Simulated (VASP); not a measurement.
Write the native input for VASP 6.6.1 that does the following.

```
Task                   : single point
Functional             : PBE
Potentials or basis    : VASP PAW PBE potentials, release 64 (Li_sv, Ga_d, I)
Cutoff                 : 520 eV
k mesh                 : 4 × 2 × 4
Occupations            : gaussian, width 0.1 eV
Spin                   : no spin polarisation
Dipole correction      : no
Further INCAR settings : ALGO = Normal; EDIFF = 1e-06; NBANDS = 40
```

The structure of LiGaI2 lies in POSCAR:

```
LiGaI2
1.0
   -4.4650926083     -0.0176093867     -0.0017926665
    0.0316624290      7.6880994891      0.0010233722
    2.2242096438     -1.2732885437     -7.4722367284
Li Ga I
2 2 4
Direct
    0.2503570807      0.7501188144      0.5007993789
    0.7476074762      0.2491558388      0.4976631968
    0.4983573654      0.4987456088     -0.0016059302
    0.0014632727      0.0009595438      0.0009744766
    0.8630408649      0.6206596221      0.7247891482
    0.3654099252      0.1192089371      0.7221879810
    0.6381162204      0.8798381480      0.2763414168
    0.1356477944      0.3813134869      0.2788503319
```

These files were run (other wordings do the same):

INCAR

```
PREC = Accurate
ENCUT = 520
EDIFF = 1E-6
ISMEAR = 0
SIGMA = 0.1
LREAL = F
LASPH = T
NELM = 80
ALGO = Normal
ISIF = 2
LWAVE = F
LCHARG = F
GGA = PE
NBANDS = 40
```

KPOINTS

```
Automatic mesh
0
Gamma
  4 2 4
```

Potentials or basis: VASP PAW PBE potentials, release 64 (Li_sv, Ga_d, I).

The run is started by

```bash
$ cat potpaw_PBE.64/Li_sv/POTCAR potpaw_PBE.64/Ga_d/POTCAR potpaw_PBE.64/I/POTCAR > POTCAR
$ mpirun -np 1 vasp_std > vasp.out
```

It gave:

```yaml
Largest_force: 0.022 eV/Å
Band_gap_on_the_k_mesh: 2.06 eV
```

Caveat: spin-orbit coupling is left out, which moves the levels of the heavy elements.

It took 4.4 min on 1 thread of Oxide Virtual Turin-like Processor, with other jobs on the host, peak memory 0.4 GiB.
